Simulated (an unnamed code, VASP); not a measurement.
One calculation of Ti, two programs

INCAR

```
SYSTEM = Ti
PREC     = Accurate       ! precision mode
ENCUT    = 520            ! plane-wave cutoff, eV
EDIFF    = 1E-6           ! SCF threshold, eV
ISMEAR   = 0              ! smearing method
SIGMA    = 0.15           ! smearing width, eV
LREAL    = .False.        ! projectors in reciprocal space
LASPH    = .True.         ! aspherical terms in the spheres
NELM     = 60             ! most SCF steps
ALGO     = Fast           ! electronic algorithm
ISIF     = 2              ! what is computed and relaxed
LWAVE    = .False.        ! write WAVECAR
LCHARG   = .False.        ! write CHGCAR
GGA      = PS             ! functional
NBANDS   = 12             ! bands
```

Contents of KPOINTS:

```
regular mesh
0
Gamma
  20 20 20
  0 0 0
```

The input POSCAR:

```
Ti
1.0
   -1.6410000000      1.6410000000      1.6163850000
    1.6410000000     -1.6410000000      1.6163850000
    1.6410000000      1.6410000000     -1.6163850000
Ti
1
Direct
    0.0000000000      0.0000000000      0.0000000000
```

Input for the unnamed code:

```yaml
crystal:
  lattice:
    - [-1.641, 1.641, 1.616385]
    - [1.641, -1.641, 1.616385]
    - [1.641, 1.641, -1.616385]
  atoms:
    - { symbol: Ti, position: [0.0, 0.0, 0.0] }
basis:
  ecutwfc: 420
kpoints:
  mp_grid: { grid: [20, 20, 20] }
hamiltonian:
  xc: pbesol
scf:
  occupations: { method: gaussian, width: 0.15 }
output:
  forces: true
  stress: true
  eigenvalues: true
```

Change from the starting cell: strain +0.000 along x and y, -0.015 along z, atoms carried along.

Alike in both runs: task single point; functional PBEsol; k mesh 20 × 20 × 20; occupations gaussian, width 0.15 eV; no spin polarisation.

|  | VASP | unnamed code |
| --- | --- | --- |
| version | VASP 6.6.1 | unnamed code |
| potentials or method | VASP PAW PBE potentials, release 64 (Ti_sv) | scalar-relativistic, plane waves, PAW |
| plane-wave cutoff (eV) | 520 | 420 |
| valence electrons in the cell | 12 | 12 |

```tsv
	VASP	unnamed code	unnamed code less VASP
gap on the k mesh at the Fermi level (eV)	none	none	-
pressure (GPa)	-5.5	-5.3	+0.25
traceless stress, the component that is largest in VASP (GPa)	-0.27	-0.27	+0.001
```

VASP's potentials were made for PBE, not for PBEsol. A gap of «none» marks a metal or a gap that the smearing closes. With one functional, cell and mesh, what is left measures potentials, basis and numerics.

Run times:

|  | unnamed code | VASP |
| --- | --- | --- |
| wall time | 2 s | not given |
| run on | 1 thread | 1 core |
| processor | AMD EPYC 9R45 (Zen 5) | Intel Xeon 6975P-C (Granite Rapids) |
| launch command | `dft run input.yaml --threads 1 --pin off --max-ram 2560MiB --backend cpu --events-out ev --progress --plain --runs-dir out` | `mpirun -np 1 vasp_std > vasp.out` |

Each time is that of a single run on a host shared with other jobs, which can slow it. A time includes anything else that the run computed. The unnamed code was a development build.
